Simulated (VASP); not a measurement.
# BN (F-43m) in VASP: notebook

The runs below take BN through single point, with PBE.

All numbers are computed with VASP 6.6.1; they aren't measurements. Logs are shortened: lines on timing, memory, paths and dates and some standing lists are left out, and cuts for length are marked.

**1. The cell of the first run**

It takes space group F-43m (No. 216, cubic). Conventional cell: a = 3.610 Å, b = 3.610 Å, c = 3.610 Å, α = 90.00°, β = 90.00°, γ = 90.00°. Within 2.1 Å of B (site symmetry -43m) lie 4 N at 1.56 Å. Within 2.1 Å of N (site symmetry -43m) lie 4 B at 1.56 Å.

**2. Single point, PBE**

INCAR

```
SYSTEM = BN
PREC = Accurate
ENCUT = 600
EDIFF = 1E-6
ISMEAR = 0
SIGMA = 0.01
LREAL = .False.
LASPH = .True.
NELM = 120
ALGO = Normal
ISIF = 2
LWAVE = .False.
LCHARG = .False.
GGA = PE
NBANDS = 11
GGA_COMPAT = .False.
```

KPOINTS

```
regular mesh
0
Gamma
  10 10 10
  0 0 0
```

POSCAR

```
BN
1.0
    0.0000000000      1.8048254650      1.8048254650
    1.8048254650      0.0000000000      1.8048254650
    1.8048254650      1.8048254650      0.0000000000
B N
1 1
Direct
    0.0000000000      0.0000000000      0.0000000000
    0.2500000000      0.2500000000      0.2500000000
```

Potentials or basis: VASP PAW PBE potentials, release 64 (B, N).

Started as:

```console
$ cat potpaw_PBE.64/B/POTCAR potpaw_PBE.64/N/POTCAR > POTCAR
$ mpirun -np 1 vasp_std > vasp.out
```

OUTCAR:

```text
SYSTEM = BN
   PREC = Accurate
   ENCUT = 600
   EDIFF = 1E-6
   ISMEAR = 0
   LREAL = .False.
   LASPH = .True.
   NELM = 120
   ISIF = 2
   GGA = PE

 ion  position               nearest neighbor table
   1  0.000  0.000  0.000-   2 1.56   2 1.56   2 1.56   2 1.56
   2  0.250  0.250  0.250-   1 1.56   1 1.56   1 1.56   1 1.56

  LATTYP: Found a face centered cubic cell.
 ALAT       =     3.6096509300

  Lattice vectors:

 A1 = (   0.0000000000,   1.8048254650,   1.8048254650)
 A2 = (   1.8048254650,   0.0000000000,   1.8048254650)
 A3 = (   1.8048254650,   1.8048254650,   0.0000000000)

Analysis of symmetry for initial positions (statically):
=====================================================================
 Subroutine PRICEL returns:
 Original cell was already a primitive cell.

 Routine SETGRP: Setting up the symmetry group for a
 face centered cubic supercell.

 Subroutine GETGRP returns: Found 24 space group operations
 (whereof 24 operations were pure point group operations)
 out of a pool of 48 trial point group operations.

The static configuration has the point symmetry T_d .

Analysis of symmetry for dynamics (positions and initial velocities):
=====================================================================
 Subroutine PRICEL returns:
 Original cell was already a primitive cell.

 Routine SETGRP: Setting up the symmetry group for a
 face centered cubic supercell.

 Subroutine GETGRP returns: Found 24 space group operations
 (whereof 24 operations were pure point group operations)
 out of a pool of 48 trial point group operations.

The dynamic configuration has the point symmetry T_d .

 Subroutine INISYM returns: Found 24 space group operations
 (whereof 24 operations are pure point group operations),
 and found     1 'primitive' translations

----------------------------------------------------------------------------------------

                                     Primitive cell

  volume of cell :      11.7581

  direct lattice vectors                    reciprocal lattice vectors
     0.000000000  1.804825465  1.804825465    -0.277035098  0.277035098  0.277035098
     1.804825465  0.000000000  1.804825465     0.277035098 -0.277035098  0.277035098
     1.804825465  1.804825465  0.000000000     0.277035098  0.277035098 -0.277035098

  length of vectors
     2.552408650  2.552408650  2.552408650     0.479838866  0.479838866  0.479838866

  position of ions in fractional coordinates (direct lattice)
     0.000000000  0.000000000  0.000000000
     0.250000000  0.250000000  0.250000000

  ion indices of the primitive-cell ions
   primitive index   ion index
                 1           1
                 2           2

----------------------------------------------------------------------------------------

 KPOINTS: regular mesh

Automatic generation of k-mesh.
 Grid dimensions read from file:
 generate k-points for:   10   10   10

 Generating k-lattice:

  Cartesian coordinates                     Fractional coordinates (reciprocal lattice)
    -0.027703510  0.027703510  0.027703510     0.100000000  0.000000000  0.000000000
     0.027703510 -0.027703510  0.027703510     0.000000000  0.100000000  0.000000000
     0.027703510  0.027703510 -0.027703510     0.000000000  0.000000000  0.100000000

  Length of vectors
     0.047983887  0.047983887  0.047983887

  Shift w.r.t. Gamma in fractional coordinates (k-lattice)
     0.000000000  0.000000000  0.000000000

 Subroutine IBZKPT returns following result:
 ===========================================

 Found     47 irreducible k-points:

 Following reciprocal coordinates:
            Coordinates               Weight
  0.000000  0.000000  0.000000      1.000000
  0.100000  0.000000  0.000000      8.000000
  0.200000  0.000000  0.000000      8.000000
  0.300000  0.000000  0.000000      8.000000
  0.400000  0.000000  0.000000      8.000000
  0.500000  0.000000  0.000000      4.000000
[... 16 lines left out ...]
  0.300000  0.300000  0.000000      6.000000
  0.400000  0.300000  0.000000     24.000000
 [... further k-points ...]
   k-points           NKPTS =     47   k-points in BZ     NKDIM =     47   number of bands    NBANDS=     11
   number of dos      NEDOS =    301   number of ions     NIONS =      2
   total plane-waves  NPLWV =   8000
   dimension x,y,z NGX =    20 NGY =   20 NGZ =   20
   dimension x,y,z NGXF=    40 NGYF=   40 NGZF=   40
   ions per type =               1   1
   NGX,Y,Z   is equivalent  to a cutoff of  13.03, 13.03, 13.03 a.u.
   NGXF,Y,Z  is equivalent  to a cutoff of  26.05, 26.05, 26.05 a.u.
 SYSTEM =  BN
   PREC   = accura    normal or accurate (medium, high low for compatibility)
   ISTART =      0    job   : 0-new  1-cont  2-samecut
   ICHARG =      2    charge: 1-file 2-atom 10-const
   ISPIN  =      1    spin polarized calculation?
   LNONCOLLINEAR =      F non collinear calculations
   LSORBIT =      F    spin-orbit coupling
   LASPH  =      T    aspherical Exc in radial PAW
   ENCUT  =  600.0 eV  44.10 Ry    6.64 a.u.   5.10  5.10  5.10*2*pi/ulx,y,z
   NELM   =    120;   NELMIN=  2; NELMDL= -5     # of ELM steps
   EDIFF  = 0.1E-05   stopping-criterion for ELM
   LREAL  =      F    real-space projection
   EDIFFG = 0.1E-04   stopping-criterion for IOM
   NSW    =      0    number of steps for IOM
   IBRION =     -1    ionic relax: 0-MD 1-quasi-New 2-CG
   NFREE  =      0    steps in history (QN), initial steepest desc. (CG)
   ISIF   =      2    stress and relaxation
   ISYM   =      2    0-nonsym 1-usesym 2-fastsym
   POTIM  = 0.5000    time-step for ionic-motion
   TEBEG  =    0.0;   TEEND  =   0.0 temperature during run
   PSTRESS=    0.0 pullay stress
   NELECT =       8.0000    total number of electrons
   NUPDOWN=      -1.0000    fix difference up-down
   EMIN   =  10.00;   EMAX   =-10.00  energy-range for DOS
   EFERMI =   0.00;   METHOD = LEGACY
   ISMEAR =     0;   SIGMA  =   0.01  broadening in eV -4-tet -1-fermi 0-gaus
   EFERMI_NEDOS =   21; number of points for ismear=-14 and -15
   IALGO  =     38    algorithm
   IMIX   =      4    mixing-type and parameters
     AMIX     =   0.40;   BMIX     =  1.00
     AMIX_MAG =   1.60;   BMIX_MAG =  1.00
  volume/ion in A,a.u.               =       5.88        39.67
  Fermi-wavevector in a.u.,A,eV,Ry     =   1.439880  2.720979 28.208337  2.073254
  Thomas-Fermi vector in A             =   2.558686
   LORBIT       =      0    0 simple, 1 ext, 2 COOP (PROOUT), +10 PAW based schemes
   GGA     = PE    functional components
   LHFCALC =     F    Hartree Fock is set to
   AEXX    =    0.0000 exact exchange contribution
   IVDW    =     0    specifies the selected vdW correction
   LEPSILON=     F    determine dielectric tensor
   LRPA    =     F    only Hartree local field effects (RPA)
 non-spin polarized calculation
 Gauss-broadening in eV      SIGMA  =   0.01
  energy-cutoff  :      600.00
  volume of cell :       11.76
 maximum number of plane-waves:       400
   NGX = 11   NGY = 11   NGZ = 11

 number of electron       7.9999999 magnetization

 Free energy of the ion-electron system (eV)
  ---------------------------------------------------
  ext. energy  EPLUGINS =         0.00000000
  ---------------------------------------------------
  free energy    TOTEN  =       -17.45196484 eV

  energy without entropy =      -17.45196484  energy(sigma->0) =      -17.45196484

 E-fermi :   7.6531     XC(G=0): -12.8441

 val. band max:        7.4576145005   @ k =   0.0000   0.0000   0.0000
 cond. band min:      11.9215010472   @ k =   0.5000   0.5000   0.0000
 fundamental gap:      4.4638865467
 Fermi energy:         7.6530772959

 k-point     1 :       0.0000    0.0000    0.0000
  band No.  band energies     occupation
      1     -12.8239      2.00000
      2       7.4576      2.00000
      3       7.4576      2.00000
      4       7.4576      2.00000
      5      16.2985      0.00000
      6      16.2985      0.00000
      7      16.2985      0.00000
      8      17.8798      0.00000
      9      32.2934      0.00000
     10      35.2786      0.00000
     11      35.2786      0.00000

 k-point     2 :       0.1000    0.0000    0.0000
  band No.  band energies     occupation
      1     -12.5800      2.00000
      2       6.1839      2.00000
      3       7.2023      2.00000
      4       7.2023      2.00000
      5      16.5813      0.00000
      6      16.6845      0.00000
      7      16.6845      0.00000
      8      18.6670      0.00000
      9      31.9870      0.00000
     10      32.6684      0.00000
     11      32.6684      0.00000

 k-point     3 :       0.2000    0.0000    0.0000
  band No.  band energies     occupation
      1     -11.8620      2.00000
      2       3.4598      2.00000
      3       6.6287      2.00000
      4       6.6287      2.00000
      5      16.9672      0.00000
      6      17.4828      0.00000
      7      17.4828      0.00000
      8      20.3218      0.00000
      9      31.1910      0.00000
     10      31.1910      0.00000
     11      31.2669      0.00000

 k-point     4 :       0.3000    0.0000    0.0000
  band No.  band energies     occupation
      1     -10.7270      2.00000
      2       0.4926      2.00000
      3       6.0483      2.00000
      4       6.0483      2.00000
      5      17.3200      0.00000
      6      18.0503      0.00000
      7      18.0503      0.00000
      8      21.7132      0.00000
      9      30.7852      0.00000
     10      31.4497      0.00000
     11      31.4497      0.00000
[... 239 lines left out ...]
 k-point    22 :      -0.2000    0.2000    0.0000
  band No.  band energies     occupation
      1     -10.3517      2.00000
      2       1.2766      2.00000
      3       3.1717      2.00000
      4       6.1554      2.00000
      5      18.0526      0.00000
      6      18.4540      0.00000
      7      18.9894      0.00000
      8      21.2405      0.00000
      9      28.8029      0.00000
     10      29.8663      0.00000
     11      34.3323      0.00000

 k-point    23 :       0.3000    0.3000    0.0000
  band No.  band energies     occupation
      1     -10.0440      2.00000
      2       2.2248      2.00000
      3       3.7773      2.00000
      4       3.7773      2.00000
      5      13.6103      0.00000
      6      18.2749      0.00000
      7      22.2384      0.00000
      8      22.2384      0.00000
      9      26.2810      0.00000
     10      34.9302      0.00000
     11      39.3896      0.00000

 k-point    24 :       0.4000    0.3000    0.0000
  band No.  band energies     occupation
      1      -9.0348      2.00000
      2       0.6632      2.00000
      3       2.9265      2.00000
      4       3.3663      2.00000
      5      13.5693      0.00000
      6      18.1242      0.00000
      7      22.9937      0.00000
      8      23.0871      0.00000
      9      27.2321      0.00000
     10      34.6351      0.00000
     11      39.3210      0.00000

 [... further k-points ...]

------------------------ aborting loop because EDIFF is reached ----------------------------------------

  FORCE on cell =-STRESS in cart. coord.  units (eV):
  Direction    XX          YY          ZZ          XY          YZ          ZX
  --------------------------------------------------------------------------------------
  -------------------------------------------------------------------------------------
  Total        0.3482321      0.3482321      0.3482321      0.0000000     -0.0000000      0.0000000
  in kB       47.4508293     47.4508293     47.4508293      0.0000000     -0.0000000      0.0000000
  external PRESSURE =      47.4508293 kB  Pullay stress =       0.0000000 kB

 VOLUME and BASIS-vectors are now :
 -----------------------------------------------------------------------------
  energy-cutoff  :      600.00
  volume of cell :       11.76
      direct lattice vectors                 reciprocal lattice vectors
     0.000000000  1.804825465  1.804825465    -0.277035098  0.277035098  0.277035098
     1.804825465  0.000000000  1.804825465     0.277035098 -0.277035098  0.277035098
     1.804825465  1.804825465  0.000000000     0.277035098  0.277035098 -0.277035098

 POSITION                                       TOTAL-FORCE (eV/Angst)
 -----------------------------------------------------------------------------------
      0.00000      0.00000      0.00000        -0.000000     -0.000000     -0.000000
      0.90241      0.90241      0.90241         0.000000      0.000000      0.000000
 -----------------------------------------------------------------------------------
    total drift:                                0.000000      0.000000      0.000000

  FREE ENERGIE OF THE ION-ELECTRON SYSTEM (eV)
  ---------------------------------------------------
  free  energy   TOTEN  =       -17.4519648382 eV

  energy  without entropy=      -17.4519648382  energy(sigma->0) =      -17.45196484
```

Run time: 4.6 s. Hardware: 1 thread of Intel Xeon 8481C, shared host; peak memory 0.12 GiB.

What came out:

```yaml
Free_energy: -17.4520 eV
Pressure: 4.7 GPa
Band_gap_on_the_k_mesh: 4.46 eV (least direct gap 8.84 eV)
```

Caveat: the cell stands under pressure. A k mesh can miss the band edges.

**3. Single point, PBE**

INCAR

```
ALGO = Normal
EDIFF = 1E-6
ENCUT = 600
GGA = PE
GGA_COMPAT = False
ISIF = 2
ISMEAR = 0
LASPH = True
LCHARG = False
LREAL = False
LWAVE = False
NBANDS = 11
NELM = 120
PREC = Accurate
SIGMA = 0.01
```

KPOINTS

```
k-points
0
Gamma
  14 14 14
```

POSCAR is that of step 2.

Potentials or basis: VASP PAW PBE potentials, release 64 (B, N).

Started as:

```console
$ cat potpaw_PBE.64/B/POTCAR potpaw_PBE.64/N/POTCAR > POTCAR
$ mpirun -np 1 vasp_std > vasp.out
```

OUTCAR:

```text
EDIFF = 1E-6
   ENCUT = 600
   GGA = PE
   ISIF = 2
   ISMEAR = 0
   LASPH = True
   LREAL = False
   NELM = 120
   PREC = Accurate

 ion  position               nearest neighbor table
   1  0.000  0.000  0.000-   2 1.56   2 1.56   2 1.56   2 1.56
   2  0.250  0.250  0.250-   1 1.56   1 1.56   1 1.56   1 1.56

  LATTYP: Found a face centered cubic cell.
 ALAT       =     3.6096509300

  Lattice vectors:

 A1 = (   0.0000000000,   1.8048254650,   1.8048254650)
 A2 = (   1.8048254650,   0.0000000000,   1.8048254650)
 A3 = (   1.8048254650,   1.8048254650,   0.0000000000)

Analysis of symmetry for initial positions (statically):
=====================================================================
 Subroutine PRICEL returns:
 Original cell was already a primitive cell.

 Routine SETGRP: Setting up the symmetry group for a
 face centered cubic supercell.

 Subroutine GETGRP returns: Found 24 space group operations
 (whereof 24 operations were pure point group operations)
 out of a pool of 48 trial point group operations.

The static configuration has the point symmetry T_d .

[... 171 lines left out ...]
      3       7.4576      2.00000
      4       7.4576      2.00000
      5      16.2985      0.00000
      6      16.2985      0.00000
      7      16.2985      0.00000
      8      17.8798      0.00000
      9      32.2934      0.00000
     10      35.2786      0.00000
     11      35.2786      0.00000
[... 309 lines left out ...]
 k-point    24 :       0.2857    0.1429    0.0000
  band No.  band energies     occupation
      1     -11.0523      2.00000
      2       2.4055      2.00000
      3       5.1011      2.00000
      4       5.5930      2.00000
      5      15.7237      0.00000
      6      19.1674      0.00000
      7      19.6446      0.00000
      8      20.3292      0.00000
      9      26.8513      0.00000
     10      33.8160      0.00000
     11      34.9179      0.00000

 [... further k-points ...]

------------------------ aborting loop because EDIFF is reached ----------------------------------------

  FORCE on cell =-STRESS in cart. coord.  units (eV):
  Direction    XX          YY          ZZ          XY          YZ          ZX
  --------------------------------------------------------------------------------------
  -------------------------------------------------------------------------------------
  Total        0.3481439      0.3481439      0.3481439      0.0000000     -0.0000000     -0.0000000
  in kB       47.4387994     47.4387994     47.4387994      0.0000000     -0.0000000     -0.0000000
  external PRESSURE =      47.4387994 kB  Pullay stress =       0.0000000 kB

 VOLUME and BASIS-vectors are now :
 -----------------------------------------------------------------------------
  energy-cutoff  :      600.00
  volume of cell :       11.76
      direct lattice vectors                 reciprocal lattice vectors
     0.000000000  1.804825465  1.804825465    -0.277035098  0.277035098  0.277035098
     1.804825465  0.000000000  1.804825465     0.277035098 -0.277035098  0.277035098
     1.804825465  1.804825465  0.000000000     0.277035098  0.277035098 -0.277035098

 POSITION                                       TOTAL-FORCE (eV/Angst)
 -----------------------------------------------------------------------------------
      0.00000      0.00000      0.00000        -0.000000     -0.000000     -0.000000
      0.90241      0.90241      0.90241         0.000000      0.000000      0.000000
 -----------------------------------------------------------------------------------
    total drift:                                0.000000      0.000000      0.000000

  FREE ENERGIE OF THE ION-ELECTRON SYSTEM (eV)
  ---------------------------------------------------
  free  energy   TOTEN  =       -17.4520357056 eV

  energy  without entropy=      -17.4520357056  energy(sigma->0) =      -17.45203571
```

OSZICAR:

```text
N       E                     dE             d eps       ncg     rms          rms(c)
DAV:   1     0.160121602820E+02    0.16012E+02   -0.55920E+03  2371   0.821E+02
DAV:   2    -0.177642507884E+02   -0.33776E+02   -0.32800E+02  2784   0.192E+02
DAV:   3    -0.184238663788E+02   -0.65962E+00   -0.65814E+00  2717   0.223E+01
DAV:   4    -0.184247347149E+02   -0.86834E-03   -0.86831E-03  2501   0.901E-01
DAV:   5    -0.184247355282E+02   -0.81324E-06   -0.81324E-06  2645   0.276E-02    0.671E+00
DAV:   6    -0.175394109154E+02    0.88532E+00   -0.29351E+00  2544   0.105E+01    0.326E+00
DAV:   7    -0.174661743707E+02    0.73237E-01   -0.10480E-01  2582   0.270E+00    0.191E+00
DAV:   8    -0.174517542164E+02    0.14420E-01   -0.36110E-02  2554   0.139E+00    0.195E-01
DAV:   9    -0.174519428404E+02   -0.18862E-03   -0.93077E-04  2432   0.264E-01    0.841E-02
DAV:  10    -0.174520305317E+02   -0.87691E-04   -0.12328E-04  2531   0.101E-01    0.154E-02
DAV:  11    -0.174520356311E+02   -0.50994E-05   -0.85716E-06  2607   0.247E-02    0.104E-02
DAV:  12    -0.174520357056E+02   -0.74527E-07   -0.14245E-06  1447   0.888E-03
   1 F= -.17452036E+02 E0= -.17452036E+02  d E =-.229453E-18
```

Wall time 13 s (1 thread of Intel Xeon 8481C, shared host); peak memory 0.13 GiB.

Results:

| Quantity | Value |
| --- | --- |
| Free energy | -17.4520 eV |
| Pressure | 4.7 GPa |
| Band gap on the k mesh | 4.46 eV (least direct gap 8.84 eV) |

Caveat: the cell stands under pressure. A k mesh can miss the band edges.

**4. Single point, PBE**

INCAR

```
SYSTEM = BN
  PREC = Accurate
  ENCUT = 600
  EDIFF = 1E-6
  ISMEAR = 0
  SIGMA = 0.01
  LREAL = .False.
  LASPH = .True.
  NELM = 120
  ALGO = Normal
  ISIF = 2
  LWAVE = .False.
  LCHARG = .False.
  GGA = PE
  NBANDS = 11
  GGA_COMPAT = .False.
```

KPOINTS

```
regular mesh
0
Gamma
  18 18 18
  0 0 0
```

POSCAR is that of step 3.

Started as:

```console
$ cat potpaw_PBE.64/B/POTCAR potpaw_PBE.64/N/POTCAR > POTCAR
$ mpirun -np 1 vasp_std > vasp.out
```

Run time: 18 s. Hardware: 1 thread of Intel Xeon 8481C, shared host; peak memory 0.14 GiB.

It converged, with:

```
Free energy            : -17.4520 eV
Pressure               : 4.7 GPa
Band gap on the k mesh : 4.46 eV (least direct gap 8.84 eV)
```

Levels at points of the mesh, in eV from the valence-band top:
| k point | band 1 | band 2 | band 3 | band 4 | band 5 | band 6 | band 7 | band 8 |
| --- | --- | --- | --- | --- | --- | --- | --- | --- |
| (0.00, 0.00, 0.00) | -20.28 | 0.00 | 0.00 | 0.00 | 8.84 | 8.84 | 8.84 | 10.42 |
| (0.50, 0.00, 0.00) | -16.04 | -10.73 | -1.95 | -1.95 | 10.20 | 10.73 | 10.73 | 15.30 |
| (0.50, 0.50, 0.00) | -14.67 | -8.94 | -4.93 | -4.93 | 4.46 | 9.26 | 17.99 | 17.99 |

Caveat: the cell stands under pressure. A k mesh can miss the band edges.

**5. Summary**

| k mesh | gap on the mesh (eV) | pressure (GPa) |
| --- | --- | --- |
| 10 × 10 × 10 | 4.46 | 4.7 |
| 14 × 14 × 14 | 4.46 | 4.7 |
| 18 × 18 × 18 | 4.46 | 4.7 |

Alike in all rows: task single point; level PBE; potentials or basis VASP PAW PBE potentials, release 64 (B, N); no spin polarisation; cell as given; cutoff (eV) 600; smearing gaussian 0.01 eV.

Caveats: the cell stands under pressure.

Total energies depend on the potentials used, so only differences within one code and one set of settings carry meaning.
